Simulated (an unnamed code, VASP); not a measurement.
# Sc2GaBiO2: VASP beside the unnamed code

```
Sc Ga Bi O
1.0
     3.81385    0.00000    0.00000
     0.00000    3.81385    0.00000
     0.00000    0.00000    7.18084
Sc Ga Bi O
2 1 1 2
Direct
  0.00000 0.00000 0.65990
  0.50000 0.50000 0.91459
  0.50000 0.50000 0.38754
  0.00000 0.00000 0.21426
  0.50000 0.00000 0.79103
  0.00000 0.50000 0.79103
```

Alike in both runs: functional PBE; k mesh 8 × 8 × 4; occupations gaussian, width 0.1 eV; no spin polarisation.

The unnamed code relaxed the structure, and its values are those at the end. VASP's run is a single point on that final structure, the one shown.

|  | VASP | unnamed code |
| --- | --- | --- |
| version | VASP 6.6.1 | unnamed code |
| potentials or method | VASP PAW PBE potentials, release 64 (Sc_sv, Ga_d, Bi_d, O) | scalar-relativistic, plane waves, PAW |
| plane-wave cutoff (eV) | 520 | 420 |
| valence electrons in the cell | 62 | 62 |

```csv
,VASP,unnamed code,unnamed code less VASP
gap on the k mesh at the Fermi level (eV),none,none,-
pressure (GPa),0.5,0.0,-0.44
rms of the force components (eV/Å),0.033,0.001,-0.0322
```

A gap of «none» marks a metal or a gap that the smearing closes.

Spin-orbit coupling is off throughout.

Run times:

|  | VASP | unnamed code |
| --- | --- | --- |
| wall time | not given | 5.9 min |
| run on | 1 core | 1 thread |
| processor | Intel Xeon Platinum 8488C (Sapphire Rapids) | Intel Xeon at 2.5 GHz (Skylake/Cascade Lake) |
| launch command | `mpirun -np 1 vasp_std > vasp.out` | `dft run input.yaml --threads 1 --pin off --max-ram 2560MiB --backend cpu --events-out ev --progress --plain --runs-dir out` |

Each run was timed once on a shared host, so it is rough. The unnamed code's time covers its whole relaxation, of 8 steps. The unnamed code was a development build.
